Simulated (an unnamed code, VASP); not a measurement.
AlRu5: VASP beside the unnamed code

```
Al Ru
1.0
     2.75032    0.00000    0.00000
    -1.37516    2.38184    0.00000
     0.00000    0.00000   12.67317
Al Ru
1 5
Direct
  0.00000 0.00000 0.00000
  0.33333 0.66667 0.16501
  0.00000 0.00000 0.33226
  0.33333 0.66667 0.50000
  0.33333 0.66667 0.83499
  0.00000 0.00000 0.66774
```

Alike in both runs: functional PBE; k mesh 12 × 12 × 4; occupations gaussian, width 0.1 eV; no spin polarisation.

The unnamed code relaxed the structure, and its values are those at the end. VASP's run is a single point on that final structure, the one shown.

|  | VASP | unnamed code |
| --- | --- | --- |
| version | VASP 6.6.1 | unnamed code |
| potentials or method | VASP PAW PBE potentials, release 64 (Al, Ru_pv) | scalar-relativistic, plane waves, PAW |
| plane-wave cutoff (eV) | 520 | 420 |
| valence electrons in the cell | 73 | 83 |

|  | VASP | unnamed code | unnamed code less VASP |
| --- | --- | --- | --- |
| gap on the k mesh at the Fermi level (eV) | none | none | - |
| pressure (GPa) | -0.1 | 0.0 | +0.09 |

A gap of «none» marks a metal or a gap that the smearing closes. The functional is the same, so the differences come from potentials, cutoffs and numerics. VASP's potentials hold 73 valence electrons a cell and the unnamed code's 83, so a difference there can come from the potentials and not from the codes.

Time and hardware:

|  | VASP | unnamed code |
| --- | --- | --- |
| wall time | not given | 35 s |
| run on | 1 core | 1 thread |
| processor | Intel Xeon 8259CL | Intel Xeon 6975P-C (Granite Rapids) |
| launch command | `mpirun -np 1 vasp_std > vasp.out` | `dft run input.yaml --threads 1 --pin off --max-ram 2560MiB --backend cpu --events-out ev --progress --plain --runs-dir out` |

Each run was timed once on a host shared with other jobs, which can slow it. The unnamed code's time covers its whole relaxation, of 4 steps. The unnamed code was a development build.
